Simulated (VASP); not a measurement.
# Si2Mo (I4/mmm) in VASP: a series of runs, part 3 of 3

VASP 6.6.1. Earlier steps stand in the parts before.

## 4. Relaxation of shape and atoms at fixed volume, revPBE (13.82 Å³/atom)

This run uses another cell than the first one, of 13.82 Å³/atom.

File INCAR:

```
  PREC = Accurate
  ENCUT = 600
  EDIFF = 1E-6
  ISMEAR = 0
  SIGMA = 0.05
  LREAL = False
  LASPH = True
  NELM = 100
  ALGO = Normal
  ISIF = 4
  LWAVE = False
  LCHARG = False
  GGA = RE
  IBRION = 2
  NSW = 60
  EDIFFG = -0.04
```

File KPOINTS:

```
Automatic mesh
0
Gamma
  10 10 10
```

File POSCAR:

```
Si2Mo
1.0
   -1.6175108547      1.6175108547      3.9616800506
    1.6175108547     -1.6175108547      3.9616800506
    1.6175108547      1.6175108547     -3.9616800506
Si Mo
2 1
Direct
    0.3349942472      0.3349942472      0.0000000000
    0.6650057528      0.6650057528      0.0000000000
    0.0000000000      0.0000000000      0.0000000000
```

Potentials or basis: VASP PAW PBE potentials, release 64 (Si, Mo_sv).

Command:

```bash
$ cat potpaw_PBE.64/Si/POTCAR potpaw_PBE.64/Mo_sv/POTCAR > POTCAR
$ mpirun -np 1 vasp_std > vasp.out
```

OUTCAR:

```text
PREC = Accurate
   ENCUT = 600
   EDIFF = 1E-6
   ISMEAR = 0
   LREAL = False
   LASPH = True
   NELM = 100
   ISIF = 4
   GGA = RE
   IBRION = 2
   NSW = 60
   EDIFFG = -0.04

 ion  position               nearest neighbor table
   1  0.335  0.335  0.000-   2 2.61   3 2.63   3 2.63   3 2.63   3 2.63   3 2.65   2 2.65   2 2.65
                             2 2.65   2 2.65
   2  0.665  0.665  0.000-   1 2.61   3 2.63   3 2.63   3 2.63   3 2.63   3 2.65   1 2.65   1 2.65
                             1 2.65   1 2.65
   3  0.000  0.000  0.000-   2 2.63   2 2.63   2 2.63   1 2.63   2 2.63   1 2.63   1 2.63   1 2.63
                             1 2.65   2 2.65

  LATTYP: Found a body centered tetragonal cell.
 ALAT       =     3.2350217094
 C/A-ratio  =     2.4492448005

  Lattice vectors:

 A1 = (  -1.6175108547,   1.6175108547,   3.9616800506)
 A2 = (   1.6175108547,  -1.6175108547,   3.9616800506)
 A3 = (   1.6175108547,   1.6175108547,  -3.9616800506)

Analysis of symmetry for initial positions (statically):
=====================================================================
 Subroutine PRICEL returns:
 Original cell was already a primitive cell.

 Routine SETGRP: Setting up the symmetry group for a
 body centered tetragonal supercell.

 Subroutine GETGRP returns: Found 16 space group operations
 (whereof 16 operations were pure point group operations)
 out of a pool of 16 trial point group operations.

The static configuration has the point symmetry D_4h.

Analysis of symmetry for dynamics (positions and initial velocities):
=====================================================================
 Subroutine PRICEL returns:
 Original cell was already a primitive cell.

 Routine SETGRP: Setting up the symmetry group for a
 body centered tetragonal supercell.

 Subroutine GETGRP returns: Found 16 space group operations
 (whereof 16 operations were pure point group operations)
 out of a pool of 16 trial point group operations.

The dynamic configuration has the point symmetry D_4h.

 Subroutine INISYM returns: Found 16 space group operations
 (whereof 16 operations are pure point group operations),
 and found     1 'primitive' translations

----------------------------------------------------------------------------------------

                                     Primitive cell

  volume of cell :      41.4604

  direct lattice vectors                    reciprocal lattice vectors
    -1.617510855  1.617510855  3.961680051     0.000000000  0.309116936  0.126209081
     1.617510855 -1.617510855  3.961680051     0.309116936  0.000000000  0.126209081
     1.617510855  1.617510855 -3.961680051     0.309116936  0.309116936  0.000000000

  length of vectors
     4.574668464  4.574668464  4.574668464     0.333889222  0.333889222  0.437157364

  position of ions in fractional coordinates (direct lattice)
     0.334994247  0.334994247  0.000000000
     0.665005753  0.665005753  0.000000000
     0.000000000  0.000000000  0.000000000

[... 124 lines left out ...]
  ---------------------------------------------------
  free energy    TOTEN  =       -22.33304252 eV

  energy without entropy =      -22.33259590  energy(sigma->0) =      -22.33281921

------------------------ aborting loop because EDIFF is reached ----------------------------------------

  FORCE on cell =-STRESS in cart. coord.  units (eV):
  Direction    XX          YY          ZZ          XY          YZ          ZX
  --------------------------------------------------------------------------------------
  -------------------------------------------------------------------------------------
  Total       -0.3885894     -0.3885894     -0.6219175      0.0000000     -0.0000000      0.0000000
  in kB      -15.0164642    -15.0164642    -24.0330886      0.0000000     -0.0000000      0.0000000
  external PRESSURE =     -18.0220057 kB  Pullay stress =       0.0000000 kB

 VOLUME and BASIS-vectors are now :
 -----------------------------------------------------------------------------
  energy-cutoff  :      600.00
  volume of cell :       41.46
      direct lattice vectors                 reciprocal lattice vectors
    -1.617510855  1.617510855  3.961680051     0.000000000  0.309116936  0.126209081
     1.617510855 -1.617510855  3.961680051     0.309116936  0.000000000  0.126209081
     1.617510855  1.617510855 -3.961680051     0.309116936  0.309116936  0.000000000

 POSITION                                       TOTAL-FORCE (eV/Angst)
 -----------------------------------------------------------------------------------
      0.00000      0.00000      2.65428        -0.000000     -0.000000      0.056021
      0.00000      0.00000      5.26908         0.000000      0.000000     -0.056021
      0.00000      0.00000      0.00000        -0.000000     -0.000000      0.000000
 -----------------------------------------------------------------------------------
    total drift:                               -0.000000      0.000000     -0.000000

  FREE ENERGIE OF THE ION-ELECTRON SYSTEM (eV)
  ---------------------------------------------------
  free  energy   TOTEN  =       -22.3330425216 eV

  energy  without entropy=      -22.3325958984  energy(sigma->0) =      -22.33281921

--------------------------------------- Ionic step        2  -------------------------------------------

 number of electron      22.0000000 magnetization

 Free energy of the ion-electron system (eV)
  ---------------------------------------------------
  ext. energy  EPLUGINS =         0.00000000
  ---------------------------------------------------
  free energy    TOTEN  =       -22.33332907 eV

  energy without entropy =      -22.33288296  energy(sigma->0) =      -22.33310602

 E-fermi :  11.7803     XC(G=0): -12.2620

 val. band max:       11.7507069237   @ k =  -0.2000  -0.3000   0.2000
 cond. band min:      11.9158152365   @ k =  -0.4000   0.4000   0.4000
 fundamental gap:      0.1651083128
 Fermi energy:        11.7803160322

 k-point     1 :       0.0000    0.0000    0.0000
  band No.  band energies     occupation
      1     -48.8895      2.00000
      2     -23.0188      2.00000
      3     -22.9636      2.00000
      4     -22.9636      2.00000
      5      -1.3109      2.00000
      6       5.6681      2.00000
      7       8.4810      2.00000
      8       8.9701      2.00000
      9       9.3261      2.00000
     10       9.3261      2.00000
     11      12.2017      0.00000
     12      14.8511      0.00000
     13      15.1384      0.00000
     14      15.2613      0.00000
[... 401 lines left out ...]
      2     -23.1447      2.00000
      3     -23.0839      2.00000
      4     -22.9896      2.00000
      5       2.6487      2.00000
      6       3.7166      2.00000
      7       6.2965      2.00000
      8       8.0924      2.00000
      9       8.9414      2.00000
     10       9.6886      2.00000
     11      10.0114      2.00000
     12      12.3921      0.00000
     13      13.3321      0.00000
     14      15.0674      0.00000
     15      16.6532      0.00000

 [... further k-points ...]

------------------------ aborting loop because EDIFF is reached ----------------------------------------

  FORCE on cell =-STRESS in cart. coord.  units (eV):
  Direction    XX          YY          ZZ          XY          YZ          ZX
  --------------------------------------------------------------------------------------
  -------------------------------------------------------------------------------------
  Total       -0.4856694     -0.4856694     -0.3495189      0.0000000     -0.0000000      0.0000000
  in kB      -18.7679787    -18.7679787    -13.5066428      0.0000000     -0.0000000      0.0000000
  external PRESSURE =     -17.0142001 kB  Pullay stress =       0.0000000 kB

 VOLUME and BASIS-vectors are now :
 -----------------------------------------------------------------------------
  energy-cutoff  :      600.00
  volume of cell :       41.46
      direct lattice vectors                 reciprocal lattice vectors
    -1.619536424  1.619536424  3.951776429     0.000000000  0.308730321  0.126525376
     1.619536424 -1.619536424  3.951776429     0.308730321  0.000000000  0.126525376
     1.619536424  1.619536424 -3.951776429     0.308730321  0.308730321  0.000000000

 POSITION                                       TOTAL-FORCE (eV/Angst)
 -----------------------------------------------------------------------------------
      1.61954      1.61954     -1.30144        -0.000000     -0.000000      0.003527
      0.00000      0.00000      5.25321         0.000000      0.000000     -0.003527
      1.61954      1.61954      3.95178         0.000000      0.000000      0.000000
 -----------------------------------------------------------------------------------
    total drift:                               -0.000000     -0.000000      0.000000

  FREE ENERGIE OF THE ION-ELECTRON SYSTEM (eV)
  ---------------------------------------------------
  free  energy   TOTEN  =       -22.3333290728 eV

  energy  without entropy=      -22.3328829576  energy(sigma->0) =      -22.33310602

 reached required accuracy - stopping structural energy minimisation
```

OSZICAR:

```text
N       E                     dE             d eps       ncg     rms          rms(c)
DAV:   1     0.137622070530E+03    0.13762E+03   -0.12352E+04  3060   0.155E+03
DAV:   2    -0.196030944416E+02   -0.15723E+03   -0.15513E+03  3746   0.356E+02
DAV:   3    -0.232094323343E+02   -0.36063E+01   -0.35808E+01  4159   0.482E+01
[... 13 lines left out ...]
DAV:   2    -0.223336758697E+02    0.12767E-02   -0.23778E-03  3858   0.397E-01    0.113E-01
DAV:   3    -0.223333415933E+02    0.33428E-03   -0.98717E-04  3865   0.251E-01    0.427E-02
DAV:   4    -0.223333304245E+02    0.11169E-04   -0.71809E-05  3508   0.639E-02    0.154E-02
DAV:   5    -0.223333291825E+02    0.12419E-05   -0.41734E-06  3606   0.132E-02    0.722E-03
DAV:   6    -0.223333290728E+02    0.10974E-06   -0.63728E-07  1768   0.572E-03
   2 F= -.22333329E+02 E0= -.22333106E+02  d E =-.286551E-03
```

CONTCAR:

```text
Si2Mo
   1.00000000000000
    -1.6195364237533136    1.6195364237533136    3.9517764286298220
     1.6195364237533136   -1.6195364237533136    3.9517764286298220
     1.6195364237533136    1.6195364237533136   -3.9517764286298220
  Si              Mo
     2     1
Direct
     0.3353353423058119    0.3353353423058119    1.0000000000000000
     0.6646646576941880    0.6646646576941880    0.0000000000000000
     1.0000000000000000    1.0000000000000000    1.0000000000000000

  0.00000000E+00  0.00000000E+00  0.00000000E+00
  0.00000000E+00  0.00000000E+00  0.00000000E+00
  0.00000000E+00  0.00000000E+00  0.00000000E+00
```

Wall time 2 min (1 thread of Intel Xeon Platinum 8488C (Sapphire Rapids), shared host); peak memory 0.28 GiB.

What came out:

| Property | Result |
| --- | --- |
| Free energy | -22.3333 eV |
| Energy gained by relaxing | 0.1 meV/atom |
| Ionic steps | 2 |
| Pressure after relaxing | -1.7 GPa |
| Largest force after relaxing | 0.004 eV/Å |
| Band gap on the k mesh | zero (bands 11 and 12 overlap by 0.91 eV) |

Forces in eV/Å, atoms in the order of the input:
```
Si   0.000  0.000  0.004
Si   0.000  0.000 -0.004
Mo   0.000  0.000  0.000
```

Step by step:
```
step  energy change (eV)  largest force (eV/Å)  pressure (GPa)  volume (Å³)
   1              0.0000                0.0560           -1.80        41.46
   2             -0.0003                0.0035           -1.70        41.46
```

Final structure:
```
CELL_PARAMETERS angstrom
-1.61954 1.61954 3.95178
1.61954 -1.61954 3.95178
1.61954 1.61954 -3.95178
ATOMIC_POSITIONS crystal
Si 0.33534 0.33534 0.00000
Si 0.66466 0.66466 0.00000
Mo 0.00000 0.00000 0.00000
```

Caveat: the PAW data sets were made with another functional, which shifts forces and pressure a little.

## 5. Overview

| level | cell | gap on the mesh (eV) | pressure (GPa) |
| --- | --- | --- | --- |
| revPBE | relaxed from a = 4.556 Å, angles 138.5, 138.5, 60.2°, 3 atoms, atomic positions A | none | -0.1 |
| PBE+D4 | relaxed from a = 4.561 Å, angles 138.5, 138.5, 60.1°, 3 atoms, atomic positions B | none | -7.8 |
| revPBE | relaxed from a = 4.575 Å, angles 138.6, 138.6, 60.0°, 3 atoms, atomic positions C | none | -1.7 |

Alike in all rows: task relaxation of shape and atoms at fixed volume; potentials or basis VASP PAW PBE potentials, release 64 (Si, Mo_sv); no spin polarisation; k mesh 10 × 10 × 10; cutoff (eV) 600; smearing gaussian 0.05 eV.

Caveats: the PAW data sets were made with another functional, which shifts forces and pressure a little (at least some runs).

Total energies depend on the potentials used, so only differences within one code and one set of settings carry meaning.

The gap in the log of VASP goes by the Fermi energy; the results here count the filled bands.